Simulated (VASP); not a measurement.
# TiN (Fm-3m) in VASP: single point with LDA

Aim: the single point of TiN with LDA.

Everything below comes from runs of VASP 6.6.1. Logs are shortened: lines on timing, memory, paths and dates and some standing lists are left out, and cuts for length are marked.

**1. The cell of the first run**

The structure is cubic, space group Fm-3m (No. 225). Conventional cell: a = 4.247 Å, b = 4.247 Å, c = 4.247 Å, α = 90.00°, β = 90.00°, γ = 90.00°. Ti (site symmetry m-3m) has 6 N at 2.12 Å within 2.8 Å. Within 2.8 Å of N (site symmetry m-3m) lie 6 Ti at 2.12 Å.

**2. Single point, LDA**

INCAR

```
SYSTEM = TiN
ALGO = Normal
EDIFF = 1E-6
ENCUT = 600
GGA_COMPAT = .False.
ISIF = 2
ISMEAR = 1
LASPH = .True.
LCHARG = .False.
LREAL = Auto
LWAVE = .False.
NBANDS = 158
NELM = 120
PREC = Accurate
SIGMA = 0.1
```

KPOINTS

```
k-points
0
Gamma
  3 3 3
  0 0 0
```

POSCAR

```
TiN
1.0
   -4.2467410713      4.2467410713      4.2467410713
    4.2467410713     -4.2467410713      4.2467410713
    4.2467410713      4.2467410713     -4.2467410713
Ti N
16 16
Direct
    0.0000000000      0.0000000000      0.0000000000
    0.0000000000      0.2500000000      0.7500000000
    0.0000000000      0.5000000000      0.5000000000
    0.0000000000      0.7500000000      0.2500000000
    0.2500000000      0.0000000000      0.7500000000
    0.2500000000      0.2500000000      0.5000000000
    0.2500000000      0.5000000000      0.2500000000
    0.2500000000      0.7500000000      0.0000000000
    0.5000000000      0.0000000000      0.5000000000
    0.5000000000      0.2500000000      0.2500000000
    0.5000000000      0.5000000000      0.0000000000
    0.5000000000      0.7500000000      0.7500000000
    0.7500000000      0.0000000000      0.2500000000
    0.7500000000      0.2500000000      0.0000000000
    0.7500000000      0.5000000000      0.7500000000
    0.7500000000      0.7500000000      0.5000000000
    0.0000000000      0.0000000000      0.5000000000
    0.0000000000      0.2500000000      0.2500000000
    0.0000000000      0.5000000000      0.0000000000
    0.0000000000      0.7500000000      0.7500000000
    0.2500000000      0.0000000000      0.2500000000
    0.2500000000      0.2500000000      0.0000000000
    0.2500000000      0.5000000000      0.7500000000
    0.2500000000      0.7500000000      0.5000000000
    0.5000000000      0.0000000000      0.0000000000
    0.5000000000      0.2500000000      0.7500000000
    0.5000000000      0.5000000000      0.5000000000
    0.5000000000      0.7500000000      0.2500000000
    0.7500000000      0.0000000000      0.7500000000
    0.7500000000      0.2500000000      0.5000000000
    0.7500000000      0.5000000000      0.2500000000
    0.7500000000      0.7500000000      0.0000000000
```

Potentials or basis: VASP PAW LDA potentials, release 64 (Ti_sv, N).

On the command line:

```sh
$ cat potpaw_LDA.64/Ti_sv/POTCAR potpaw_LDA.64/N/POTCAR > POTCAR
$ mpirun -np 1 vasp_std > vasp.out
```

OUTCAR:

```text
SYSTEM = TiN
   EDIFF = 1E-6
   ENCUT = 600
   ISIF = 2
   ISMEAR = 1
   LASPH = .True.
   LREAL = Auto
   NELM = 120
   PREC = Accurate

 ion  position               nearest neighbor table
   1  0.000  0.000  0.000-  18 2.12  20 2.12  21 2.12  22 2.12  29 2.12  32 2.12
   2  0.000  0.250  0.750-  17 2.12  19 2.12  22 2.12  23 2.12  29 2.12  30 2.12
   3  0.000  0.500  0.500-  18 2.12  20 2.12  23 2.12  24 2.12  30 2.12  31 2.12
   4  0.000  0.750  0.250-  17 2.12  19 2.12  21 2.12  24 2.12  31 2.12  32 2.12
   5  0.250  0.000  0.750-  17 2.12  20 2.12  22 2.12  24 2.12  25 2.12  26 2.12
   6  0.250  0.250  0.500-  17 2.12  18 2.12  21 2.12  23 2.12  26 2.12  27 2.12
[... 24 lines left out ...]
  31  0.750  0.500  0.250-   3 2.12   4 2.12  10 2.12  11 2.12  14 2.12  16 2.12
  32  0.750  0.750  0.000-   1 2.12   4 2.12  11 2.12  12 2.12  13 2.12  15 2.12

  LATTYP: Found a body centered cubic cell.
 ALAT       =     8.4934821426

  Lattice vectors:

 A1 = (  -4.2467410713,   4.2467410713,   4.2467410713)
 A2 = (   4.2467410713,  -4.2467410713,   4.2467410713)
 A3 = (   4.2467410713,   4.2467410713,  -4.2467410713)

Analysis of symmetry for initial positions (statically):
=====================================================================
 Subroutine PRICEL returns following result:

  LATTYP: Found a face centered cubic cell.
 ALAT       =     4.2467410713

  Lattice vectors:

 A1 = (   2.1233705357,  -2.1233705357,   0.0000000000)
 A2 = (   0.0000000000,  -2.1233705357,  -2.1233705357)
 A3 = (   2.1233705357,  -0.0000000000,  -2.1233705357)

  16 primitive cells build up your supercell.

 Routine SETGRP: Setting up the symmetry group for a
 body centered cubic supercell.

 Subroutine GETGRP returns: Found 48 space group operations
 (whereof 48 operations were pure point group operations)
 out of a pool of 48 trial point group operations.

The static configuration has the point symmetry O_h .

Analysis of symmetry for dynamics (positions and initial velocities):
=====================================================================
 Subroutine PRICEL returns following result:

  LATTYP: Found a face centered cubic cell.
 ALAT       =     4.2467410713

  Lattice vectors:

 A1 = (   2.1233705357,  -2.1233705357,   0.0000000000)
 A2 = (   0.0000000000,  -2.1233705357,  -2.1233705357)
 A3 = (   2.1233705357,  -0.0000000000,  -2.1233705357)

  16 primitive cells build up your supercell.

 Routine SETGRP: Setting up the symmetry group for a
 body centered cubic supercell.

 Subroutine GETGRP returns: Found 48 space group operations
 (whereof 48 operations were pure point group operations)
 out of a pool of 48 trial point group operations.

The dynamic configuration has the point symmetry O_h .

 Subroutine INISYM returns: Found 48 space group operations
 (whereof 48 operations are pure point group operations),
 and found    16 'primitive' translations

----------------------------------------------------------------------------------------

                                     Primitive cell

  volume of cell :      19.1473

  direct lattice vectors                    reciprocal lattice vectors
     2.123370536 -2.123370536  0.000000000     0.235474681 -0.235474681  0.235474681
     0.000000000 -2.123370536 -2.123370536    -0.235474681 -0.235474681 -0.235474681
     2.123370536 -0.000000000 -2.123370536     0.235474681  0.235474681 -0.235474681

  length of vectors
     3.002899409  3.002899409  3.002899409     0.407854112  0.407854112  0.407854112

  position of ions in fractional coordinates (direct lattice)
     0.000000000  0.000000000  0.000000000
     0.500000000  0.500000000  0.500000000

  ion indices of the primitive-cell ions
   primitive index   ion index
                 1           1
                 2          29

----------------------------------------------------------------------------------------

 KPOINTS: k-points

Automatic generation of k-mesh.
 Grid dimensions read from file:
 generate k-points for:    3    3    3

 Generating k-lattice:

  Cartesian coordinates                     Fractional coordinates (reciprocal lattice)
     0.000000000  0.039245780  0.039245780     0.333333333  0.000000000  0.000000000
     0.039245780  0.000000000  0.039245780     0.000000000  0.333333333  0.000000000
     0.039245780  0.039245780  0.000000000     0.000000000  0.000000000  0.333333333

  Length of vectors
     0.055501915  0.055501915  0.055501915

  Shift w.r.t. Gamma in fractional coordinates (k-lattice)
     0.000000000  0.000000000  0.000000000

 Subroutine IBZKPT returns following result:
 ===========================================

 Found      4 irreducible k-points:

 Following reciprocal coordinates:
            Coordinates               Weight
  0.000000  0.000000  0.000000      1.000000
  0.333333  0.000000  0.000000     12.000000
  0.333333  0.333333  0.000000      8.000000
 -0.333333  0.333333  0.333333      6.000000
   k-points           NKPTS =      4   k-points in BZ     NKDIM =      4   number of bands    NBANDS=    158
   number of dos      NEDOS =    301   number of ions     NIONS =     32
   total plane-waves  NPLWV = 216000
   dimension x,y,z NGX =    60 NGY =   60 NGZ =   60
   dimension x,y,z NGXF=   120 NGYF=  120 NGZF=  120
   ions per type =              16  16
   NGX,Y,Z   is equivalent  to a cutoff of  13.56, 13.56, 13.56 a.u.
   NGXF,Y,Z  is equivalent  to a cutoff of  27.12, 27.12, 27.12 a.u.
 SYSTEM =  TiN
   PREC   = accura    normal or accurate (medium, high low for compatibility)
   ISTART =      0    job   : 0-new  1-cont  2-samecut
   ICHARG =      2    charge: 1-file 2-atom 10-const
   ISPIN  =      1    spin polarized calculation?
   LNONCOLLINEAR =      F non collinear calculations
   LSORBIT =      F    spin-orbit coupling
   LASPH  =      T    aspherical Exc in radial PAW
   ENCUT  =  600.0 eV  44.10 Ry    6.64 a.u.  14.69 14.69 14.69*2*pi/ulx,y,z
   NELM   =    120;   NELMIN=  2; NELMDL= -5     # of ELM steps
   EDIFF  = 0.1E-05   stopping-criterion for ELM
   LREAL  =      T    real-space projection
   EDIFFG = 0.1E-04   stopping-criterion for IOM
   NSW    =      0    number of steps for IOM
   IBRION =     -1    ionic relax: 0-MD 1-quasi-New 2-CG
   NFREE  =      0    steps in history (QN), initial steepest desc. (CG)
   ISIF   =      2    stress and relaxation
   ISYM   =      2    0-nonsym 1-usesym 2-fastsym
   POTIM  = 0.5000    time-step for ionic-motion
   TEBEG  =    0.0;   TEEND  =   0.0 temperature during run
   PSTRESS=    0.0 pullay stress
   NELECT =     272.0000    total number of electrons
   NUPDOWN=      -1.0000    fix difference up-down
   EMIN   =  10.00;   EMAX   =-10.00  energy-range for DOS
   EFERMI =   0.00;   METHOD = LEGACY
   ISMEAR =     1;   SIGMA  =   0.10  broadening in eV -4-tet -1-fermi 0-gaus
   EFERMI_NEDOS =   21; number of points for ismear=-14 and -15
   IALGO  =     38    algorithm
   IMIX   =      4    mixing-type and parameters
     AMIX     =   0.40;   BMIX     =  1.00
     AMIX_MAG =   1.60;   BMIX_MAG =  1.00
  volume/ion in A,a.u.               =       9.57        64.61
  Fermi-wavevector in a.u.,A,eV,Ry     =   1.573459  2.973406 33.684928  2.475772
  Thomas-Fermi vector in A             =   2.674740
   LORBIT       =      0    0 simple, 1 ext, 2 COOP (PROOUT), +10 PAW based schemes
   GGA     = CA    functional components
   LHFCALC =     F    Hartree Fock is set to
   AEXX    =    0.0000 exact exchange contribution
   IVDW    =     0    specifies the selected vdW correction
   LEPSILON=     F    determine dielectric tensor
   LRPA    =     F    only Hartree local field effects (RPA)
 non-spin polarized calculation
 Methfessel and Paxton  Order N= 1 SIGMA  =   0.10
  energy-cutoff  :      600.00
  volume of cell :      306.36
 maximum number of plane-waves:     10249
   NGX = 29   NGY = 29   NGZ = 29

 number of electron     271.9999943 magnetization

 Free energy of the ion-electron system (eV)
  ---------------------------------------------------
  ext. energy  EPLUGINS =         0.00000000
  ---------------------------------------------------
  free energy    TOTEN  =      -345.81812965 eV

  energy without entropy =     -345.81057262  energy(sigma->0) =     -345.81561064

 E-fermi :  10.9741     XC(G=0): -13.3531

 val. band max:       10.9172042753   @ k =   0.3333   0.3333   0.0000
 cond. band min:      11.1200683548   @ k =   0.3333   0.0000   0.0000
 fundamental gap:      0.2028640796
 Fermi energy:        10.9741031639

 k-point     1 :       0.0000    0.0000    0.0000
  band No.  band energies     occupation
      1     -46.0379      2.00000
      2     -45.9368      2.00000
      3     -45.9368      2.00000
      4     -45.9368      2.00000
      5     -45.9368      2.00000
      6     -45.9368      2.00000
[... 140 lines left out ...]
    147      12.0212     -0.00000
    148      12.0212     -0.00000

 k-point     2 :       0.3333    0.0000    0.0000
  band No.  band energies     occupation
      1     -46.0205      2.00000
      2     -45.9791      2.00000
      3     -45.9514      2.00000
      4     -45.9514      2.00000
      5     -45.9514      2.00000
      6     -45.9514      2.00000
[... 140 lines left out ...]
    147      12.1456     -0.00000
    148      12.3524     -0.00000

 k-point     3 :       0.3333    0.3333    0.0000
  band No.  band energies     occupation
      1     -45.9914      2.00000
      2     -45.9914      2.00000
      3     -45.9914      2.00000
      4     -45.9620      2.00000
      5     -45.9332      2.00000
      6     -45.9332      2.00000
[... 140 lines left out ...]
    147      12.0726     -0.00000
    148      12.0726     -0.00000

 k-point     4 :      -0.3333    0.3333    0.3333
  band No.  band energies     occupation
      1     -46.0044      2.00000
      2     -45.9663      2.00000
      3     -45.9663      2.00000
      4     -45.9663      2.00000
      5     -45.9663      2.00000
      6     -45.9373      2.00000
[... 140 lines left out ...]
    147      12.1134     -0.00000
    148      12.4443     -0.00000
 [bands above 148 left out]

------------------------ aborting loop because EDIFF is reached ----------------------------------------

  FORCE on cell =-STRESS in cart. coord.  units (eV):
  Direction    XX          YY          ZZ          XY          YZ          ZX
  --------------------------------------------------------------------------------------
  -------------------------------------------------------------------------------------
  Total      -27.1298434    -27.1298434    -27.1298434      0.0000000      0.0000000     -0.0000000
  in kB     -141.8830549   -141.8830549   -141.8830549      0.0000000      0.0000000     -0.0000000
  external PRESSURE =    -141.8830549 kB  Pullay stress =       0.0000000 kB

 VOLUME and BASIS-vectors are now :
 -----------------------------------------------------------------------------
  energy-cutoff  :      600.00
  volume of cell :      306.36
      direct lattice vectors                 reciprocal lattice vectors
    -4.246741071  4.246741071  4.246741071     0.000000000  0.117737341  0.117737341
     4.246741071 -4.246741071  4.246741071     0.117737341  0.000000000  0.117737341
     4.246741071  4.246741071 -4.246741071     0.117737341  0.117737341  0.000000000

 POSITION                                       TOTAL-FORCE (eV/Angst)
 -----------------------------------------------------------------------------------
      0.00000      0.00000      0.00000        -0.000000     -0.000000     -0.000000
      4.24674      2.12337     -2.12337         0.000000      0.000000     -0.000000
      4.24674      0.00000      0.00000         0.000000      0.000000      0.000000
      4.24674     -2.12337      2.12337        -0.000000      0.000000     -0.000000
      2.12337      4.24674     -2.12337        -0.000000      0.000000      0.000000
      2.12337      2.12337      0.00000         0.000000     -0.000000      0.000000
[... 24 lines left out ...]
      0.00000      2.12337      4.24674         0.000000     -0.000000     -0.000000
      0.00000      0.00000      6.37011        -0.000000     -0.000000     -0.000000
 -----------------------------------------------------------------------------------
    total drift:                               -0.000000     -0.000000      0.000000

  FREE ENERGIE OF THE ION-ELECTRON SYSTEM (eV)
  ---------------------------------------------------
  free  energy   TOTEN  =      -345.8181296498 eV

  energy  without entropy=     -345.8105726155  energy(sigma->0) =     -345.81561064
```

Wall time 8.6 min (1 thread of AMD EPYC 9755, shared host); peak memory 0.42 GiB.

Results:

```
Free energy            : -345.8181 eV
Pressure               : -14.2 GPa
Band gap on the k mesh : zero (bands 136 and 137 overlap by 0.75 eV)
```

Caveat: the cell stands under tension.

The gap in the log of VASP goes by the Fermi energy; the results here count the filled bands.